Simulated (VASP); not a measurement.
A run of VASP 6.6.1:

Contents of INCAR:

```
PREC = Accurate
ENCUT = 520
EDIFF = 1E-6
ISMEAR = -1
SIGMA = 0.05
LREAL = F
LASPH = T
NELM = 100
ALGO = Normal
ISIF = 2
LWAVE = F
LCHARG = T
GGA = PE
LELF = T
LVHAR = T
NBANDS = 21
```

KPOINTS

```
regular mesh
0
Gamma
  9 9 9
```

Contents of POSCAR:

```
Sn
1.0
   -2.9717790644      2.9717790644      1.6096939959
    2.9717790644     -2.9717790644      1.6096939959
    2.9717790644      2.9717790644     -1.6096939959
Sn
2
Direct
    0.0000000000      0.0000000000      0.0000000000
    0.7500000000      0.2500000000      0.5000000000
```

Potentials or basis: VASP PAW PBE potentials, release 64 (Sn_d).

The run is started by

```sh
$ cat potpaw_PBE.64/Sn_d/POTCAR > POTCAR
$ mpirun -np 1 vasp_std > vasp.out
```

Hardware: 1 thread of Intel(R) Xeon(R) 6975P-C (Granite Rapids), on a shared host.

Problem. How long does it take, and how much memory?

Solution. Run time: 28 s on 1 thread of Intel(R) Xeon(R) 6975P-C (Granite Rapids), on a shared host, peak memory 0.23 GiB. Counts: scf iterations 10, k points 75.
